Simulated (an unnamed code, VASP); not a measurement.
Given: the input of a run of the unnamed code on SnO2.

input.yaml

```yaml
crystal:
  lattice:
    - [0.0, 2.57415, 2.57415]
    - [2.57415, 0.0, 2.57415]
    - [2.57415, 2.57415, 0.0]
  atoms:
    - { symbol: Sn, position: [0.0, 0.0, 0.0] }
    - { symbol: O, position: [0.75, 0.75, 0.75] }
    - { symbol: O, position: [0.25, 0.25, 0.25] }
hamiltonian:
  xc: revpbe
  pseudopotentials: { kind: paw }
kpoints:
  mp_grid: { grid: [9, 9, 9] }
scf:
  occupations: { method: fermi_dirac, width: 0.05 }
output:
  forces: true
  stress: true
  eigenvalues: true
relax:
  f_tol: 0.01
  max_steps: 40
  cell: { stress_tol: 0.05 }
```

Potentials or basis: unnamed-code PAW.

Launch:

```bash
$ dft run input.yaml --threads 2 --pin off --max-ram 5632MiB --backend cpu --events-out ev --progress --plain --runs-dir out
```

**Question.** Set up the same calculation for VASP 6.6.1. Potentials there: VASP PAW PBE potentials, release 64 (Sn_d, O).

**Answer.** As run (the cutoff follows the program's own potentials):

The input INCAR:

```
SYSTEM = SnO2
PREC = Accurate
ENCUT = 600
EDIFF = 1E-7
ISMEAR = -1
SIGMA = 0.05
LREAL = .False.
LASPH = .True.
NELM = 120
ALGO = Normal
ISIF = 3
LWAVE = .False.
LCHARG = .False.
GGA = RE
IBRION = 2
NSW = 60
EDIFFG = -0.01
GGA_COMPAT = .False.
NELMIN = 4
```

KPOINTS

```
regular mesh
0
Gamma
  9 9 9
  0 0 0
```

The input POSCAR:

```
SnO2
1.0
    0.0000000000      2.5741500000      2.5741500000
    2.5741500000      0.0000000000      2.5741500000
    2.5741500000      2.5741500000      0.0000000000
Sn O
1 2
Direct
    0.0000000000      0.0000000000      0.0000000000
    0.7500000000      0.7500000000      0.7500000000
    0.2500000000      0.2500000000      0.2500000000
```

Potentials or basis: VASP PAW PBE potentials, release 64 (Sn_d, O).

The run is started by

```bash
$ cat potpaw_PBE.64/Sn_d/POTCAR potpaw_PBE.64/O/POTCAR > POTCAR
$ mpirun -np 1 vasp_std > vasp.out
```

Both were run:

|  | VASP | unnamed code | unnamed code less VASP |
| --- | --- | --- | --- |
| gap on the k mesh at the Fermi level, each at its own relaxed structure (eV) | none | none | - |
| relaxed volume (Å³/atom) | 11.55 | 11.53 | -0.020 |
| relaxed length of the cell vector where the two differ most in proportion (Å) | 3.660 | 3.657 | -0.0021 |

VASP's potentials were made for PBE, not for revPBE. A gap of «none» marks a metal or a gap that the smearing closes.

Noted on the unnamed code's run: the plane-wave basis is chosen anew once the cell has moved, so the energies of steps on either side of that aren't comparable.

Cost of the runs:

- unnamed code: 3 s of wall time on 2 threads of an Arm Neoverse V2, started by `dft run input.yaml --threads 2 --pin off --max-ram 5632MiB --backend cpu --events-out ev --progress --plain --runs-dir out`.

Each time is that of a single run on a shared host, so it is rough. The unnamed code's time covers its whole relaxation, of 5 steps. The unnamed code was a development build.
